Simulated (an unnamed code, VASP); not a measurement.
## Ru in VASP and in the unnamed code

```
Ru
1.0
     2.70580    0.00000    0.00000
    -1.35290    2.34329    0.00000
     0.00000    0.00000    4.28190
Ru
2
Direct
  0.66667 0.33333 0.75000
  0.33333 0.66667 0.25000
```

Alike in both runs: task single point; functional HF; k mesh 6 × 6 × 3; occupations fermi-dirac, width 0.05 eV; no spin polarisation.

```csv
,VASP,unnamed code
version,VASP 6.6.1,unnamed code
potentials or method,"VASP PAW PBE potentials, release 64 (Ru_pv)",unnamed-code PAW
plane-wave cutoff (eV),520,420
valence electrons in the cell,28,32
```

The unnamed code gave:

* pressure (GPa): -14.1
* traceless stress, the component that is largest in VASP (GPa): -9.10

**Question.** Estimate VASP's values.

**Answer.** Pressure (GPa): -13.9; traceless stress, the component that is largest in VASP (GPa): -9.86.

VASP's potentials were made for PBE, not for HF. The functional is the same, so the differences come from potentials, cutoffs and numerics. VASP's potentials hold 28 valence electrons a cell and the unnamed code's 32, so a difference there can come from the potentials and not from the codes.

The k mesh is coarse, so the values compare programs but aren't converged. Noted on the unnamed code's run: odd divisions of the mesh miss points on the zone boundary, where band edges often lie, so the gap on the mesh can be too wide.

Cost of the runs:

- unnamed code: 65 s of wall time on 2 threads of an Intel Xeon at 2.5 GHz (Skylake/Cascade Lake), started by `dft run input.yaml --threads 2 --pin off --max-ram 5632MiB --backend cpu --events-out ev --progress --plain --runs-dir out`.

Each run was timed once on a shared host, so it is rough. A time includes anything else that the run computed. The unnamed code was a development build.
